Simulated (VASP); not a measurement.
Runs of VASP 6.6.1 on NaHF2. The structure is that of space group R-3m (No. 166), or close to it. The cells are those of the table. 

| level | cell | cutoff (eV) | gap on the mesh (eV) | pressure (GPa) | largest force (eV/Å) |
| --- | --- | --- | --- | --- | --- |
| PBEsol+D3(BJ) | a = 5.853 Å, angles 31.6°, 4 atoms | 520 | 5.49 | -10.0 | 2.57 |
| RPBE+D3(BJ) | a = 5.898 Å, angles 33.8°, 4 atoms | 600 | 5.73 | (a) | 2.35 |
| PBEsol+D3(BJ) | a = 5.017 Å, angles 41.9°, 4 atoms | 520 | 6.70 | -2.1 | 0.25 |
| PBEsol+D3(BJ) | a = 5.573 Å, angles 35.0°, 4 atoms | 520 | (b) | -8.9 | 2.22 |
| PBEsol+D3(BJ) | a = 5.557 Å, angles 34.2°, 4 atoms | 520 | 6.20 | (c) | 2.30 |

Alike in all rows: task single point; potentials or basis VASP PAW PBE potentials, release 64 (Na_pv, H, F); no spin polarisation; k mesh 9 × 9 × 9; smearing gaussian 0.05 eV.

Question: Estimate the missing entries.

Answer: (a) -11.8; (b) 6.14; (c) -8.2.

Caveats: the PAW data sets were made with another functional, which shifts forces and pressure a little; the stress differs along the axes, from -34 to 2 GPa (at least some runs); the stress differs along the axes, from -28 to -4 GPa (at least some runs); the stress differs along the axes, from -26 to -1 GPa (at least some runs); the stress differs along the axes, from -26 to 1 GPa (at least some runs).

A k mesh can miss the band edges.

Wall times with 4 atoms in the input: PBEsol+D3(BJ) single point (4 runs), 62 s to 5.4 min each; RPBE+D3(BJ) single point, 6 min. They ran on one MPI rank of various AMD EPYC and Intel Xeon processors. Launch command: `mpirun -np 1 vasp_std > vasp.out`. This isn't a like-for-like benchmark. The hosts were shared with other jobs.
